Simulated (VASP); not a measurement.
# Sr3Zn (Pm-3m) in VASP: notebook

The runs below take Sr3Zn through single point, with PBEsol.

All numbers are computed with VASP 6.6.1; they aren't measurements. Logs are shortened: lines on timing, memory, paths and dates and some standing lists are left out, and cuts for length are marked.

## Step 1: The cell of the first run

It takes space group Pm-3m (No. 221, cubic). The conventional cell has a = 5.339 Å, b = 5.339 Å, c = 5.339 Å, α = 90.00°, β = 90.00°, γ = 90.00°. Sr (site symmetry 4/mmm) has 8 Sr at 3.78 Å and 4 Zn at 3.78 Å within 5.0 Å. Zn (site symmetry m-3m) has 12 Sr at 3.78 Å within 5.0 Å.

## Step 2: Single point, PBEsol

INCAR

```
PREC     = Accurate       # precision mode
ENCUT    = 500            # plane-wave cutoff, eV
EDIFF    = 1E-6           # SCF threshold, eV
ISMEAR   = -1             # smearing method
SIGMA    = 0.15           # smearing width, eV
LREAL    = F              # projectors in reciprocal space
LASPH    = T              # aspherical terms in the spheres
NELM     = 120            # most SCF steps
ALGO     = Normal         # electronic algorithm
ISIF     = 2              # what is computed and relaxed
LWAVE    = F              # write WAVECAR
LCHARG   = F              # write CHGCAR
GGA      = PS             # functional
NBANDS   = 29             # bands
GGA_COMPAT= F
```

KPOINTS

```
Automatic mesh
0
Gamma
  3 3 3
```

POSCAR

```
Sr3Zn
1.0
    5.3388385399      0.0000000000      0.0000000000
    0.0000000000      5.3388385399      0.0000000000
    0.0000000000      0.0000000000      5.3388385399
Sr Zn
3 1
Direct
    0.5000000000      0.0000000000      0.5000000000
    0.5000000000      0.5000000000      0.0000000000
    0.0000000000      0.5000000000      0.5000000000
    0.0000000000      0.0000000000      0.0000000000
```

Potentials or basis: VASP PAW PBE potentials, release 64 (Sr_sv, Zn).

Launch:

```bash
$ cat potpaw_PBE.64/Sr_sv/POTCAR potpaw_PBE.64/Zn/POTCAR > POTCAR
$ mpirun -np 1 vasp_std > vasp.out
```

OUTCAR:

```text
PREC = Accurate
   ENCUT = 500
   EDIFF = 1E-6
   ISMEAR = -1
   LREAL = F
   LASPH = T
   NELM = 120
   ISIF = 2
   GGA = PS

 ion  position               nearest neighbor table
   1  0.500  0.000  0.500-   2 3.78   3 3.78   4 3.78   2 3.78   4 3.78   2 3.78   3 3.78   2 3.78
                             3 3.78   4 3.78   4 3.78   3 3.78
   2  0.500  0.500  0.000-   1 3.78   3 3.78   4 3.78   1 3.78   3 3.78   1 3.78   4 3.78   1 3.78
                             3 3.78   4 3.78   3 3.78   4 3.78
   3  0.000  0.500  0.500-   1 3.78   2 3.78   4 3.78   2 3.78   4 3.78   1 3.78   4 3.78   4 3.78
                             1 3.78   2 3.78   2 3.78   1 3.78
   4  0.000  0.000  0.000-   1 3.78   2 3.78   3 3.78   1 3.78   3 3.78   2 3.78   3 3.78   3 3.78
                             1 3.78   2 3.78   1 3.78   2 3.78

  LATTYP: Found a simple cubic cell.
 ALAT       =     5.3388385399

  Lattice vectors:

 A1 = (   5.3388385399,   0.0000000000,   0.0000000000)
 A2 = (   0.0000000000,   5.3388385399,   0.0000000000)
 A3 = (   0.0000000000,   0.0000000000,   5.3388385399)

Analysis of symmetry for initial positions (statically):
=====================================================================
 Subroutine PRICEL returns:
 Original cell was already a primitive cell.

 Routine SETGRP: Setting up the symmetry group for a
 simple cubic supercell.

 Subroutine GETGRP returns: Found 48 space group operations
 (whereof 48 operations were pure point group operations)
 out of a pool of 48 trial point group operations.

The static configuration has the point symmetry O_h .

Analysis of symmetry for dynamics (positions and initial velocities):
=====================================================================
 Subroutine PRICEL returns:
 Original cell was already a primitive cell.

 Routine SETGRP: Setting up the symmetry group for a
 simple cubic supercell.

 Subroutine GETGRP returns: Found 48 space group operations
 (whereof 48 operations were pure point group operations)
 out of a pool of 48 trial point group operations.

The dynamic configuration has the point symmetry O_h .

 Subroutine INISYM returns: Found 48 space group operations
 (whereof 48 operations are pure point group operations),
 and found     1 'primitive' translations

----------------------------------------------------------------------------------------

                                     Primitive cell

  volume of cell :     152.1740

  direct lattice vectors                    reciprocal lattice vectors
     5.338838540  0.000000000  0.000000000     0.187306657  0.000000000  0.000000000
     0.000000000  5.338838540  0.000000000     0.000000000  0.187306657  0.000000000
     0.000000000  0.000000000  5.338838540     0.000000000  0.000000000  0.187306657

  length of vectors
     5.338838540  5.338838540  5.338838540     0.187306657  0.187306657  0.187306657

  position of ions in fractional coordinates (direct lattice)
     0.500000000  0.000000000  0.500000000
     0.500000000  0.500000000  0.000000000
     0.000000000  0.500000000  0.500000000
     0.000000000  0.000000000  0.000000000

  ion indices of the primitive-cell ions
   primitive index   ion index
                 1           1
                 2           2
                 3           3
                 4           4

----------------------------------------------------------------------------------------

 KPOINTS: Automatic mesh

Automatic generation of k-mesh.
 Grid dimensions read from file:
 generate k-points for:    3    3    3

 Generating k-lattice:

  Cartesian coordinates                     Fractional coordinates (reciprocal lattice)
     0.062435552  0.000000000  0.000000000     0.333333333  0.000000000  0.000000000
     0.000000000  0.062435552  0.000000000     0.000000000  0.333333333  0.000000000
     0.000000000  0.000000000  0.062435552     0.000000000  0.000000000  0.333333333

  Length of vectors
     0.062435552  0.062435552  0.062435552

  Shift w.r.t. Gamma in fractional coordinates (k-lattice)
     0.000000000  0.000000000  0.000000000

 Subroutine IBZKPT returns following result:
 ===========================================

 Found      4 irreducible k-points:

 Following reciprocal coordinates:
            Coordinates               Weight
  0.000000  0.000000  0.000000      1.000000
  0.333333  0.000000  0.000000      6.000000
  0.333333  0.333333  0.000000     12.000000
  0.333333  0.333333  0.333333      8.000000
   k-points           NKPTS =      4   k-points in BZ     NKDIM =      4   number of bands    NBANDS=     29
   number of dos      NEDOS =    301   number of ions     NIONS =      4
   total plane-waves  NPLWV =  64000
   dimension x,y,z NGX =    40 NGY =   40 NGZ =   40
   dimension x,y,z NGXF=    80 NGYF=   80 NGZF=   80
   ions per type =               3   1
   NGX,Y,Z   is equivalent  to a cutoff of  12.46, 12.46, 12.46 a.u.
   NGXF,Y,Z  is equivalent  to a cutoff of  24.91, 24.91, 24.91 a.u.
 SYSTEM =  unknown system
   PREC   = accura    normal or accurate (medium, high low for compatibility)
   ISTART =      0    job   : 0-new  1-cont  2-samecut
   ICHARG =      2    charge: 1-file 2-atom 10-const
   ISPIN  =      1    spin polarized calculation?
   LNONCOLLINEAR =      F non collinear calculations
   LSORBIT =      F    spin-orbit coupling
   LASPH  =      T    aspherical Exc in radial PAW
   ENCUT  =  500.0 eV  36.75 Ry    6.06 a.u.   9.73  9.73  9.73*2*pi/ulx,y,z
   NELM   =    120;   NELMIN=  2; NELMDL= -5     # of ELM steps
   EDIFF  = 0.1E-05   stopping-criterion for ELM
   LREAL  =      F    real-space projection
   EDIFFG = 0.1E-04   stopping-criterion for IOM
   NSW    =      0    number of steps for IOM
   IBRION =     -1    ionic relax: 0-MD 1-quasi-New 2-CG
   NFREE  =      0    steps in history (QN), initial steepest desc. (CG)
   ISIF   =      2    stress and relaxation
   ISYM   =      2    0-nonsym 1-usesym 2-fastsym
   POTIM  = 0.5000    time-step for ionic-motion
   TEBEG  =    0.0;   TEEND  =   0.0 temperature during run
   PSTRESS=    0.0 pullay stress
   NELECT =      42.0000    total number of electrons
   NUPDOWN=      -1.0000    fix difference up-down
   EMIN   =  10.00;   EMAX   =-10.00  energy-range for DOS
   EFERMI =   0.00;   METHOD = LEGACY
   ISMEAR =    -1;   SIGMA  =   0.15  broadening in eV -4-tet -1-fermi 0-gaus
   EFERMI_NEDOS =   21; number of points for ismear=-14 and -15
   IALGO  =     38    algorithm
   IMIX   =      4    mixing-type and parameters
     AMIX     =   0.40;   BMIX     =  1.00
     AMIX_MAG =   1.60;   BMIX_MAG =  1.00
  volume/ion in A,a.u.               =      38.04       256.73
  Fermi-wavevector in a.u.,A,eV,Ry     =   1.065887  2.014234 15.457783  1.136115
  Thomas-Fermi vector in A             =   2.201453
   LORBIT       =      0    0 simple, 1 ext, 2 COOP (PROOUT), +10 PAW based schemes
   GGA     = PS    functional components
   LHFCALC =     F    Hartree Fock is set to
   AEXX    =    0.0000 exact exchange contribution
   IVDW    =     0    specifies the selected vdW correction
   LEPSILON=     F    determine dielectric tensor
   LRPA    =     F    only Hartree local field effects (RPA)
 non-spin polarized calculation
  energy-cutoff  :      500.00
  volume of cell :      152.17
 maximum number of plane-waves:      3887
 NGX is ok and might be reduce to    40

 number of electron      42.0000038 magnetization

 Free energy of the ion-electron system (eV)
  ---------------------------------------------------
  ext. energy  EPLUGINS =         0.00000000
  ---------------------------------------------------
  free energy    TOTEN  =        -6.88299966 eV

  energy without entropy =       -6.55854522  energy(sigma->0) =       -6.72077244

 E-fermi :   2.1001     XC(G=0):  -8.4413

 val. band max:        1.8376553583   @ k =   0.3333   0.3333   0.0000
 cond. band min:       2.1106123314   @ k =   0.0000   0.0000   0.0000
 fundamental gap:      0.2729569731
 Fermi energy:         2.1001445657

 k-point     1 :       0.0000    0.0000    0.0000
  band No.  band energies     occupation
      1     -34.1022      2.00000
      2     -34.0307      2.00000
      3     -34.0307      2.00000
      4     -16.3379      2.00000
      5     -16.3379      2.00000
      6     -16.3379      2.00000
[... 21 lines left out ...]
     28       5.0326      0.00000
     29       5.9221      0.00000

 k-point     2 :       0.3333    0.0000    0.0000
  band No.  band energies     occupation
      1     -34.0870      2.00000
      2     -34.0458      2.00000
      3     -34.0306      2.00000
      4     -16.2827      2.00000
      5     -16.2827      2.00000
      6     -16.2429      2.00000
[... 21 lines left out ...]
     28       4.5381      0.00000
     29       5.1728      0.00000

 k-point     3 :       0.3333    0.3333    0.0000
  band No.  band energies     occupation
      1     -34.0745      2.00000
      2     -34.0484      2.00000
      3     -34.0402      2.00000
      4     -16.3210      2.00000
      5     -16.2230      2.00000
      6     -16.2186      2.00000
[... 21 lines left out ...]
     28       4.6167      0.00000
     29       5.4474      0.00000

 k-point     4 :       0.3333    0.3333    0.3333
  band No.  band energies     occupation
      1     -34.0662      2.00000
      2     -34.0482      2.00000
      3     -34.0482      2.00000
      4     -16.4248      2.00000
      5     -16.2425      2.00000
      6     -16.2425      2.00000
[... 21 lines left out ...]
     28       5.1962      0.00000
     29       5.2133      0.00000

------------------------ aborting loop because EDIFF is reached ----------------------------------------

  FORCE on cell =-STRESS in cart. coord.  units (eV):
  Direction    XX          YY          ZZ          XY          YZ          ZX
  --------------------------------------------------------------------------------------
  -------------------------------------------------------------------------------------
  Total        0.1171202      0.1171202      0.1171202      0.0000000     -0.0000000      0.0000000
  in kB        1.2331106      1.2331106      1.2331106      0.0000000     -0.0000000      0.0000000
  external PRESSURE =       1.2331106 kB  Pullay stress =       0.0000000 kB

 VOLUME and BASIS-vectors are now :
 -----------------------------------------------------------------------------
  energy-cutoff  :      500.00
  volume of cell :      152.17
      direct lattice vectors                 reciprocal lattice vectors
     5.338838540  0.000000000  0.000000000     0.187306657  0.000000000  0.000000000
     0.000000000  5.338838540  0.000000000     0.000000000  0.187306657  0.000000000
     0.000000000  0.000000000  5.338838540     0.000000000  0.000000000  0.187306657

 POSITION                                       TOTAL-FORCE (eV/Angst)
 -----------------------------------------------------------------------------------
      2.66942      0.00000      2.66942         0.000000      0.000000      0.000000
      2.66942      2.66942      0.00000         0.000000      0.000000      0.000000
      0.00000      2.66942      2.66942         0.000000      0.000000      0.000000
      0.00000      0.00000      0.00000         0.000000      0.000000      0.000000
 -----------------------------------------------------------------------------------
    total drift:                               -0.000000     -0.000000     -0.000000

  FREE ENERGIE OF THE ION-ELECTRON SYSTEM (eV)
  ---------------------------------------------------
  free  energy   TOTEN  =        -6.8829996571 eV

  energy  without entropy=       -6.5585452245  energy(sigma->0) =       -6.72077244
```

Wall time 34 s (1 thread of Intel Xeon (Emerald Rapids), shared host); peak memory 0.23 GiB.

Results:

```
Free energy            : -6.8830 eV
Pressure               : 0.1 GPa
Band gap on the k mesh : zero (bands 21 and 22 overlap by 0.15 eV)
```

Caveat: the k points lie up to 0.39 Å⁻¹ apart; the PAW data sets were made with another functional, which shifts forces and pressure a little.

## Step 3: Single point, PBEsol

This run uses another cell than the first one, of 41.14 Å³/atom.

INCAR

```
ALGO = Normal ; EDIFF = 1E-6
ENCUT = 500 ; GGA = PS
GGA_COMPAT = F ; ISIF = 2
ISMEAR = -1 ; LASPH = T
LCHARG = F ; LREAL = F
LWAVE = F ; NBANDS = 29
NELM = 120 ; PREC = Accurate
SIGMA = 0.15
```

KPOINTS

```
k-points
0
Gamma
  3 3 3
```

POSCAR

```
Sr3Zn
1.0
    5.4799420000      0.0000000000      0.0000000000
    0.0000000000      5.4799420000      0.0000000000
    0.0000000000      0.0000000000      5.4799420000
Sr Zn
3 1
Direct
    0.5000000000      0.0000000000      0.5000000000
    0.5000000000      0.5000000000      0.0000000000
    0.0000000000      0.5000000000      0.5000000000
    0.0000000000      0.0000000000      0.0000000000
```

Potentials or basis: VASP PAW PBE potentials, release 64 (Sr_sv, Zn).

Launch:

```bash
$ cat potpaw_PBE.64/Sr_sv/POTCAR potpaw_PBE.64/Zn/POTCAR > POTCAR
$ mpirun -np 1 vasp_std > vasp.out
```

It took 28 s on 1 thread of Intel Xeon (Emerald Rapids), shared host; peak memory 0.24 GiB.

The run converged. Its results:

- Free energy: -6.8471 eV
- Pressure: -1.0 GPa
- Band gap on the k mesh: zero (bands 21 and 22 overlap by 0.18 eV)

Levels at points of the mesh, in eV from the Fermi level:
```csv
k point,band 16,band 17,band 18,band 19,band 20,band 21,band 22,band 23,band 24,band 25
"(0.00, 0.00, 0.00)",-6.85,-6.85,-4.86,-1.80,0.03,0.03,0.67,0.67,0.67,0.97
```

Caveat: the k points lie up to 0.38 Å⁻¹ apart; the PAW data sets were made with another functional, which shifts forces and pressure a little.

The gap in the log of VASP goes by the Fermi energy; the results here count the filled bands.